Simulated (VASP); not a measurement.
Runs of VASP 6.6.1 on Al. The structure is that of space group Fm-3m (No. 225), or close to it. The cells are those of the table. 

| cell | gap on the mesh (eV) | pressure (GPa) |
| --- | --- | --- |
| a = 2.765 Å, angles 60.0°, 1 atom | none | (b) |
| a = 2.851 Å, angles 60.0°, 1 atom | none | -2.8 |
| a = 2.905 Å, angles 60.0°, 1 atom | none | (a) |
| a = 2.794 Å, angles 60.0°, 1 atom | none | 2.7 |
| a = 2.878 Å, angles 60.0°, 1 atom | none | -4.9 |

Alike in all rows: task single point; level r2SCAN; potentials or basis VASP PAW PBE potentials, release 64 (Al); no spin polarisation; k mesh 18 × 18 × 18; cutoff (eV) 550; smearing gaussian 0.1 eV.

Q: Estimate the missing entries.

A: (a) -6.7; (b) 6.2.

Caveats: the PAW data sets were made with another functional, which shifts forces and pressure a little; the cell stands under tension (at least some runs); the cell stands under pressure (at least some runs).

A gap of «none» marks levels without a gap at the run's occupations.

Time and hardware: 5 timed runs behind this (r2SCAN single point) took 46 to 78 s of wall time each (median 52 s), on one MPI rank of Intel Xeon (Emerald Rapids) or Intel Xeon 8481C. Launch command: `mpirun -np 1 vasp_std > vasp.out`. The hosts were shared, so the times are rough.
